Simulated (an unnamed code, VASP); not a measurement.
# Li2O: VASP beside the unnamed code

The input INCAR:

```
ALGO = Normal
EDIFF = 1E-6
ENCUT = 750
GGA = PE
GGA_COMPAT = F
ISIF = 2
ISMEAR = 0
LASPH = T
LCHARG = F
LREAL = F
LWAVE = F
NBANDS = 13
NELM = 120
PREC = Accurate
SIGMA = 0.02
```

The input KPOINTS:

```
k-points
0
Gamma
  8 8 8
```

POSCAR

```
Li2O
1.0
    0.0000000000      2.3442579750      2.3442579750
    2.3442579750      0.0000000000      2.3442579750
    2.3442579750      2.3442579750      0.0000000000
Li O
2 1
Direct
    0.2500000000      0.2500000000      0.2500000000
    0.7500000000      0.7500000000      0.7500000000
    0.0000000000      0.0000000000      0.0000000000
```

Input for the unnamed code:

```yaml
crystal:
  lattice:
    - [0.0, 2.344257975, 2.344257975]
    - [2.344257975, 0.0, 2.344257975]
    - [2.344257975, 2.344257975, 0.0]
  atoms:
    - { symbol: Li, position: [0.25, 0.25, 0.25] }
    - { symbol: Li, position: [0.75, 0.75, 0.75] }
    - { symbol: O, position: [0.0, 0.0, 0.0] }
basis:
  ecutwfc: 420
kpoints:
  mp_grid: { grid: [8, 8, 8] }
hamiltonian:
  xc: pbe
scf:
  occupations: { method: gaussian, width: 0.02 }
output:
  forces: true
  stress: true
  eigenvalues: true
```

Alike in both runs: task single point; functional PBE; k mesh 8 × 8 × 8; occupations gaussian, width 0.02 eV; no spin polarisation.

```csv
,VASP,unnamed code
version,VASP 6.6.1,unnamed code
potentials or method,"VASP PAW PBE potentials, release 64 (Li_sv, O), cutoff 750 eV","scalar-relativistic, plane waves, PAW"
valence electrons in the cell,12,12
```

The unnamed code gave:

* gap on the k mesh at the Fermi level (eV): 4.90
* least direct gap on the mesh (eV): 4.95
* pressure (GPa): -3.0

Q: Which values does VASP return?

A: gap on the k mesh at the Fermi level (eV): 4.89; least direct gap on the mesh (eV): 4.95; pressure (GPa): -3.3.

The functional is the same, so the differences come from potentials, cutoffs and numerics.
